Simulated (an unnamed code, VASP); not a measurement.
## HfO2: VASP beside the unnamed code

```
CELL_PARAMETERS angstrom
3.03402 0.00000 0.00000
-1.51701 2.62754 0.00000
0.00000 0.00000 29.68409
ATOMIC_POSITIONS crystal
Hf 0.33333 0.66667 0.30319
O 0.66667 0.33333 0.34238
O 0.66667 0.33333 0.26401
```

Change from the starting cell: hydrostatic strain -2.0%.

Alike in both runs: task single point; functional PBE; k mesh 12 × 12 × 1; occupations fermi-dirac, width 0.02 eV; no spin polarisation.

|  | VASP | unnamed code |
| --- | --- | --- |
| version | VASP 6.6.1 | unnamed code |
| potentials or method | VASP PAW PBE potentials, release 64 (Hf_pv, O) | plane waves, PAW |
| plane-wave cutoff (eV) | 520 | 420 |
| valence electrons in the cell | 22 | 38 |

```csv
,VASP,unnamed code,unnamed code less VASP
gap on the k mesh at the Fermi level (eV),2.15,2.18,+0.035
rms of the force components (eV/Å),0.147,0.221,+0.0736
```

Atom by atom the forces differ by 0.074 eV/Å (rms over components). The functional is the same, so the differences come from potentials, cutoffs and numerics. VASP's potentials hold 22 valence electrons a cell and the unnamed code's 38, so a difference there can come from the potentials and not from the codes.

Neither program's run includes spin-orbit coupling.

Cost of the runs:

- unnamed code: 5 s of wall time on 2 threads of an AMD EPYC 7R13 (Zen 3), started by `dft run input.yaml --threads 2 --pin off --max-ram 20275MiB --backend cpu --events-out ev --progress --plain --runs-dir out`.

Each time is that of a single run on a host shared with other jobs, which can slow it. A time includes anything else that the run computed. The unnamed code was a development build.
